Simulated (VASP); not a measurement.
Set up this calculation in VASP 6.6.1, as the native input.

```
Task                   : single point
Functional             : PBEsol
Dispersion             : D4
Potentials or basis    : VASP PAW PBE potentials, release 64 (Zn, Cd, Se)
Cutoff                 : 400 eV
k mesh                 : 3 × 4 × 2
Occupations            : fermi-dirac, width 0.05 eV
Spin                   : no spin polarisation
Dipole correction      : no
Further INCAR settings : ALGO = Normal; EDIFF = 1e-06; NBANDS = 46
```

The structure of ZnCdSe2 lies in POSCAR:

```
ZnCdSe2
1.0
    0.0000000000      0.0000000000      6.5320160000
    3.9766080000      0.0000000000      0.0000000000
    0.0000000000      7.3811720000      0.0000000000
Zn Cd Se
2 2 4
Direct
    0.9825200000      0.9858100000      0.3143400000
    0.5004540000      0.5010240000      0.1516210000
    0.9975210000      0.5049770000      0.7852640000
    0.5036180000      0.9891790000      0.6240980000
    0.3703450000      0.9755700000      0.2960210000
    0.3733940000      0.5160610000      0.7988860000
    0.8549430000      0.4956670000      0.1571790000
    0.8729430000      0.9918600000      0.6211910000
```

One way to write it, as run:

INCAR

```
SYSTEM = ZnCdSe2
ALGO = Normal
EDIFF = 1E-6
ENCUT = 400
GGA = PS
GGA_COMPAT = .False.
ISIF = 2
ISMEAR = -1
IVDW = 13
LASPH = .True.
LCHARG = .True.
LELF = .True.
LREAL = .False.
LVHAR = .True.
LWAVE = .False.
NBANDS = 46
NELM = 120
PREC = Accurate
SIGMA = 0.05
```

KPOINTS

```
k-points
0
Gamma
  3 4 2
  0 0 0
```

Potentials or basis: VASP PAW PBE potentials, release 64 (Zn, Cd, Se).

Run with:

```sh
$ cat potpaw_PBE.64/Zn/POTCAR potpaw_PBE.64/Cd/POTCAR potpaw_PBE.64/Se/POTCAR > POTCAR
$ mpirun -np 1 vasp_std > vasp.out
```

It gave:

```yaml
Pressure: 4.4 GPa
Largest_force: 2.119 eV/Å
Band_gap_on_the_k_mesh: 0.83 eV
Dispersion_energy_per_atom: -0.198 eV
```

Caveat: the k points lie up to 0.43 Å⁻¹ apart; the PAW data sets were made with another functional, which shifts forces and pressure a little.

Run time: 110 s on 1 thread of Intel(R) Xeon(R) Processor (Emerald Rapids), on a shared host, peak memory 0.28 GiB.
